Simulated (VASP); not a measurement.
# InGaN2 (R3m) in VASP: single point with PBEsol

Aim: the single point of InGaN2 with PBEsol.

All numbers are computed with VASP 6.6.1; they aren't measurements. Logs are shortened: lines on timing, memory, paths and dates and some standing lists are left out, and cuts for length are marked.

**1. The cell of the first run**

The structure is trigonal, space group R3m (No. 160). The conventional cell has a = 3.349 Å, b = 3.349 Å, c = 33.121 Å, α = 90.00°, β = 90.00°, γ = 120.00°. Within 2.8 Å of In (site symmetry 3m) lie 4 N at 2.11 to 2.17 Å. In (site symmetry 3m) has 4 N at 2.10 to 2.14 Å within 2.8 Å. Within 2.5 Å of Ga (site symmetry 3m) lie 4 N at 1.92 to 2.02 Å. Ga (site symmetry 3m) has 4 N at 1.94 to 2.02 Å within 2.6 Å. Within 2.8 Å of N (site symmetry 3m) lie 4 In at 2.11 to 2.14 Å. N (site symmetry 3m) has 1 Ga at 1.92 Å and 3 In at 2.10 Å within 2.5 Å. Within 2.6 Å of N (site symmetry 3m) lie 4 Ga at 1.94 to 2.02 Å. N (site symmetry 3m) has 3 Ga at 2.02 Å and 1 In at 2.17 Å within 2.7 Å.

**2. Single point, PBEsol**

Input file INCAR:

```
PREC = Accurate
ENCUT = 600
EDIFF = 1E-6
ISMEAR = 0
SIGMA = 0.1
LREAL = F
LASPH = T
NELM = 120
ALGO = Normal
ISIF = 2
LWAVE = F
LCHARG = F
GGA = PS
NBANDS = 46
GGA_COMPAT = F
```

Input file KPOINTS:

```
regular mesh
0
Gamma
  6 6 6
```

Input file POSCAR:

```
InGaN2
1.0
    0.0000003176      2.3680636215      2.3680633540
    2.3680636215      0.0000003176      2.3680633540
    9.5315277529      9.5315277529     -0.0592718426
In Ga N
2 2 4
Direct
    0.0145101300      0.0145101300     -0.0108825954
   -0.0119597997     -0.0119597997      0.2589698968
   -0.0109335992     -0.0109335992      0.5082002067
    0.0151008692      0.0151008692      0.7386743339
    0.2459889140      0.2459889140      0.0655082855
    0.2209841809      0.2209841809      0.3342618840
    0.2499605079      0.2499605079      0.5625296149
    0.2763487968      0.2763487968      0.7927383738
```

Potentials or basis: VASP PAW PBE potentials, release 64 (In_d, Ga_d, N).

On the command line:

```console
> cat potpaw_PBE.64/In_d/POTCAR potpaw_PBE.64/Ga_d/POTCAR potpaw_PBE.64/N/POTCAR > POTCAR
> mpirun -np 1 vasp_std > vasp.out
```

OUTCAR:

```text
PREC = Accurate
   ENCUT = 600
   EDIFF = 1E-6
   ISMEAR = 0
   LREAL = F
   LASPH = T
   NELM = 120
   ISIF = 2
   GGA = PS

 ion  position               nearest neighbor table
   1  0.015  0.015  0.989-   5 2.11   5 2.11   5 2.11   8 2.17   4 3.37   4 3.37   4 3.37   2 3.55
                             2 3.55   2 3.55
   2  0.988  0.988  0.259-   6 2.10   6 2.10   6 2.10   5 2.14   3 3.36   3 3.36   3 3.36   1 3.55
                             1 3.55   1 3.55
   3  0.989  0.989  0.508-   6 1.92   7 2.02   7 2.02   7 2.02   2 3.36   2 3.36   2 3.36
   4  0.015  0.015  0.739-   7 1.94   8 2.02   8 2.02   8 2.02   1 3.37   1 3.37   1 3.37
   5  0.246  0.246  0.066-   1 2.11   1 2.11   1 2.11   2 2.14
   6  0.221  0.221  0.334-   3 1.92   2 2.10   2 2.10   2 2.10
   7  0.250  0.250  0.563-   4 1.94   3 2.02   3 2.02   3 2.02
   8  0.276  0.276  0.793-   4 2.02   4 2.02   4 2.02   1 2.17

  LATTYP: Found a trigonal (rhomboedric) cell.
 ALAT       =    11.2083127581
 COS(alpha) =     0.9553618457

  Lattice vectors:

 A1 = (   7.1634638138,   7.1634638138,  -4.7953985506)
 A2 = (   7.1634634962,   4.7954001923,  -7.1634619046)
 A3 = (   4.7954001923,   7.1634634962,  -7.1634619046)

Analysis of symmetry for initial positions (statically):
=====================================================================
 Subroutine PRICEL returns:
 Original cell was already a primitive cell.

 Routine SETGRP: Setting up the symmetry group for a
 trigonal (rhombohedral) supercell.

 Subroutine GETGRP returns: Found  6 space group operations
 (whereof  6 operations were pure point group operations)
 out of a pool of 12 trial point group operations.

The static configuration has the point symmetry C_3v.

Analysis of symmetry for dynamics (positions and initial velocities):
=====================================================================
 Subroutine PRICEL returns:
 Original cell was already a primitive cell.

 Routine SETGRP: Setting up the symmetry group for a
 trigonal (rhombohedral) supercell.

 Subroutine GETGRP returns: Found  6 space group operations
 (whereof  6 operations were pure point group operations)
 out of a pool of 12 trial point group operations.

The dynamic configuration has the point symmetry C_3v.

 Subroutine INISYM returns: Found  6 space group operations
 (whereof  6 operations are pure point group operations),
 and found     1 'primitive' translations

----------------------------------------------------------------------------------------

                                     Primitive cell

  volume of cell :     107.2327

  direct lattice vectors                    reciprocal lattice vectors
     0.000000318  2.368063622  2.368063354    -0.210488542  0.211797466  0.210488538
     2.368063622  0.000000318  2.368063354     0.211797466 -0.210488542  0.210488538
     9.531527753  9.531527753 -0.059271843     0.052294890  0.052294890 -0.052294903

  length of vectors
     3.348947501  3.348947501 13.479746131     0.365334118  0.365334118  0.090577413

  position of ions in fractional coordinates (direct lattice)
     0.014510130  0.014510130  0.989117405
     0.988040200  0.988040200  0.258969897
     0.989066401  0.989066401  0.508200207
     0.015100869  0.015100869  0.738674334
     0.245988914  0.245988914  0.065508286
     0.220984181  0.220984181  0.334261884
     0.249960508  0.249960508  0.562529615
     0.276348797  0.276348797  0.792738374

  ion indices of the primitive-cell ions
   primitive index   ion index
                 1           1
                 2           2
                 3           3
                 4           4
                 5           5
                 6           6
                 7           7
                 8           8

----------------------------------------------------------------------------------------

 KPOINTS: regular mesh

Automatic generation of k-mesh.
 Grid dimensions read from file:
 generate k-points for:    6    6    6

 Generating k-lattice:

  Cartesian coordinates                     Fractional coordinates (reciprocal lattice)
    -0.035081424  0.035299578  0.035081423     0.166666667  0.000000000 -0.000000000
     0.035299578 -0.035081424  0.035081423     0.000000000  0.166666667 -0.000000000
     0.008715815  0.008715815 -0.008715817    -0.000000000 -0.000000000  0.166666667

  Length of vectors
     0.060889020  0.060889020  0.015096236

  Shift w.r.t. Gamma in fractional coordinates (k-lattice)
     0.000000000  0.000000000  0.000000000

 Subroutine IBZKPT returns following result:
 ===========================================

 Found     32 irreducible k-points:

 Following reciprocal coordinates:
            Coordinates               Weight
  0.000000  0.000000  0.000000      1.000000
  0.166667  0.000000 -0.000000      6.000000
  0.333333  0.000000 -0.000000      6.000000
  0.500000  0.000000  0.000000      3.000000
  0.166667  0.166667 -0.000000      6.000000
  0.333333  0.166667  0.000000     12.000000
[... 16 lines left out ...]
  0.500000  0.333333  0.166667     12.000000
 -0.333333  0.333333  0.166667      6.000000
 [... further k-points ...]
   k-points           NKPTS =     32   k-points in BZ     NKDIM =     32   number of bands    NBANDS=     46
   number of dos      NEDOS =    301   number of ions     NIONS =      8
   total plane-waves  NPLWV =  84672
   dimension x,y,z NGX =    28 NGY =   28 NGZ =  108
   dimension x,y,z NGXF=    56 NGYF=   56 NGZF=  216
   ions per type =               2   2   4
   NGX,Y,Z   is equivalent  to a cutoff of  13.90, 13.90, 13.32 a.u.
   NGXF,Y,Z  is equivalent  to a cutoff of  27.80, 27.80, 26.64 a.u.
 SYSTEM =  unknown system
   PREC   = accura    normal or accurate (medium, high low for compatibility)
   ISTART =      0    job   : 0-new  1-cont  2-samecut
   ICHARG =      2    charge: 1-file 2-atom 10-const
   ISPIN  =      1    spin polarized calculation?
   LNONCOLLINEAR =      F non collinear calculations
   LSORBIT =      F    spin-orbit coupling
   LASPH  =      T    aspherical Exc in radial PAW
   ENCUT  =  600.0 eV  44.10 Ry    6.64 a.u.   6.69  6.69 26.92*2*pi/ulx,y,z
   NELM   =    120;   NELMIN=  2; NELMDL= -5     # of ELM steps
   EDIFF  = 0.1E-05   stopping-criterion for ELM
   LREAL  =      F    real-space projection
   EDIFFG = 0.1E-04   stopping-criterion for IOM
   NSW    =      0    number of steps for IOM
   IBRION =     -1    ionic relax: 0-MD 1-quasi-New 2-CG
   NFREE  =      0    steps in history (QN), initial steepest desc. (CG)
   ISIF   =      2    stress and relaxation
   ISYM   =      2    0-nonsym 1-usesym 2-fastsym
   POTIM  = 0.5000    time-step for ionic-motion
   TEBEG  =    0.0;   TEEND  =   0.0 temperature during run
   PSTRESS=    0.0 pullay stress
   NELECT =      72.0000    total number of electrons
   NUPDOWN=      -1.0000    fix difference up-down
   EMIN   =  10.00;   EMAX   =-10.00  energy-range for DOS
   EFERMI =   0.00;   METHOD = LEGACY
   ISMEAR =     0;   SIGMA  =   0.10  broadening in eV -4-tet -1-fermi 0-gaus
   EFERMI_NEDOS =   21; number of points for ismear=-14 and -15
   IALGO  =     38    algorithm
   IMIX   =      4    mixing-type and parameters
     AMIX     =   0.40;   BMIX     =  1.00
     AMIX_MAG =   1.60;   BMIX_MAG =  1.00
  volume/ion in A,a.u.               =      13.40        90.46
  Fermi-wavevector in a.u.,A,eV,Ry     =   1.433540  2.708998 27.960482  2.055037
  Thomas-Fermi vector in A             =   2.553047
   LORBIT       =      0    0 simple, 1 ext, 2 COOP (PROOUT), +10 PAW based schemes
   GGA     = PS    functional components
   LHFCALC =     F    Hartree Fock is set to
   AEXX    =    0.0000 exact exchange contribution
   IVDW    =     0    specifies the selected vdW correction
   LEPSILON=     F    determine dielectric tensor
   LRPA    =     F    only Hartree local field effects (RPA)
 non-spin polarized calculation
 Gauss-broadening in eV      SIGMA  =   0.10
  energy-cutoff  :      600.00
  volume of cell :      107.23
 maximum number of plane-waves:      3608
   NGX = 13   NGY = 13   NGZ = 53

 number of electron      72.0000002 magnetization

 Free energy of the ion-electron system (eV)
  ---------------------------------------------------
  ext. energy  EPLUGINS =         0.00000000
  ---------------------------------------------------
  free energy    TOTEN  =       -48.74429329 eV

  energy without entropy =      -48.74328407  energy(sigma->0) =      -48.74378868

 E-fermi :   6.2467     XC(G=0): -11.3957

 val. band max:        6.2366283054   @ k =   0.0000   0.0000   0.0000
 cond. band min:       6.5919775788   @ k =  -0.0000  -0.0000   0.1667
 fundamental gap:      0.3553492734
 Fermi energy:         6.2466562108

 k-point     1 :       0.0000    0.0000    0.0000
  band No.  band energies     occupation
      1      -9.3838      2.00000
      2      -9.0326      2.00000
      3      -8.9587      2.00000
      4      -8.8938      2.00000
      5      -7.6667      2.00000
      6      -7.6667      2.00000
[... 38 lines left out ...]
     45      15.0526      0.00000
     46      15.2913      0.00000

 k-point     2 :       0.1667    0.0000   -0.0000
  band No.  band energies     occupation
      1      -9.2204      2.00000
      2      -8.9856      2.00000
      3      -8.9580      2.00000
      4      -8.8670      2.00000
      5      -7.6360      2.00000
      6      -7.6135      2.00000
[... 38 lines left out ...]
     45      14.7958      0.00000
     46      15.2844      0.00000

 k-point     3 :       0.3333    0.0000   -0.0000
  band No.  band energies     occupation
      1      -9.0583      2.00000
      2      -9.0151      2.00000
      3      -8.9001      2.00000
      4      -8.8134      2.00000
      5      -7.5896      2.00000
      6      -7.5814      2.00000
[... 38 lines left out ...]
     45      14.4872      0.00000
     46      15.2867      0.00000

 k-point     4 :       0.5000    0.0000    0.0000
  band No.  band energies     occupation
      1      -9.0737      2.00000
      2      -9.0592      2.00000
      3      -8.8402      2.00000
      4      -8.7908      2.00000
      5      -7.5894      2.00000
      6      -7.5781      2.00000
[... 920 lines left out ...]
     45      14.3826      0.00000
     46      14.5649      0.00000

 k-point    23 :       0.5000    0.3333    0.1667
  band No.  band energies     occupation
      1      -9.0500      2.00000
      2      -9.0380      2.00000
      3      -8.8360      2.00000
      4      -8.7890      2.00000
      5      -7.5854      2.00000
      6      -7.5677      2.00000
[... 38 lines left out ...]
     45      14.3192      0.00000
     46      14.7229      0.00000

 k-point    24 :      -0.3333    0.3333    0.1667
  band No.  band energies     occupation
      1      -9.0441      2.00000
      2      -9.0378      2.00000
      3      -8.7913      2.00000
      4      -8.7899      2.00000
      5      -7.5881      2.00000
      6      -7.5511      2.00000
[... 38 lines left out ...]
     45      13.9895      0.00000
     46      14.4498      0.00000

 [... further k-points ...]

------------------------ aborting loop because EDIFF is reached ----------------------------------------

  FORCE on cell =-STRESS in cart. coord.  units (eV):
  Direction    XX          YY          ZZ          XY          YZ          ZX
  --------------------------------------------------------------------------------------
  -------------------------------------------------------------------------------------
  Total       -0.0562313     -0.0562313     -0.0562313     -0.0265072      0.0265072      0.0265072
  in kB       -0.8401588     -0.8401588     -0.8401585     -0.3960472      0.3960470      0.3960470
  external PRESSURE =      -0.8401587 kB  Pullay stress =       0.0000000 kB

 VOLUME and BASIS-vectors are now :
 -----------------------------------------------------------------------------
  energy-cutoff  :      600.00
  volume of cell :      107.23
      direct lattice vectors                 reciprocal lattice vectors
     0.000000318  2.368063622  2.368063354    -0.210488542  0.211797466  0.210488538
     2.368063622  0.000000318  2.368063354     0.211797466 -0.210488542  0.210488538
     9.531527753  9.531527753 -0.059271843     0.052294890  0.052294890 -0.052294903

 POSITION                                       TOTAL-FORCE (eV/Angst)
 -----------------------------------------------------------------------------------
      9.46216      9.46216      0.01010         0.006761      0.006761     -0.006761
      4.80812      4.80812      4.66413         0.000293      0.000293     -0.000293
      7.18610      7.18610      4.65422        -0.012129     -0.012129      0.012129
      7.07645      7.07645      0.02774        -0.007095     -0.007095      0.007095
      1.20691      1.20691      1.16115        -0.001911     -0.001911      0.001911
      3.70933      3.70933      1.02680         0.013374      0.013374     -0.013374
      5.95369      5.95369      1.15050         0.008427      0.008427     -0.008427
      8.21042      8.21042      1.26184        -0.007722     -0.007722      0.007722
 -----------------------------------------------------------------------------------
    total drift:                                0.000006      0.000006      0.000118

  FREE ENERGIE OF THE ION-ELECTRON SYSTEM (eV)
  ---------------------------------------------------
  free  energy   TOTEN  =       -48.7442932886 eV

  energy  without entropy=      -48.7432840702  energy(sigma->0) =      -48.74378868
```

It took 4.4 min on 1 thread of Intel Xeon (Emerald Rapids), shared host; peak memory 0.38 GiB.

What came out:

- Free energy: -48.7443 eV
- Pressure: -0.1 GPa
- Largest force: 0.023 eV/Å
- Band gap on the k mesh: 0.09 eV

Forces on the atoms (eV/Å):
```
In   0.007  0.007 -0.007
In   0.000  0.000  0.000
Ga  -0.012 -0.012  0.012
Ga  -0.007 -0.007  0.007
N   -0.002 -0.002  0.002
N    0.013  0.013 -0.013
N    0.008  0.008 -0.008
N   -0.008 -0.008  0.008
```

Caveat: the smearing spreads over this small gap; semilocal functionals underestimate gaps, and a narrow one can read as zero; the PAW data sets were made with another functional, which shifts forces and pressure a little; spin-orbit coupling is left out, which moves the levels of the heavy elements. A k mesh can miss the band edges.

The gap in the log of VASP goes by the Fermi energy; the results here count the filled bands.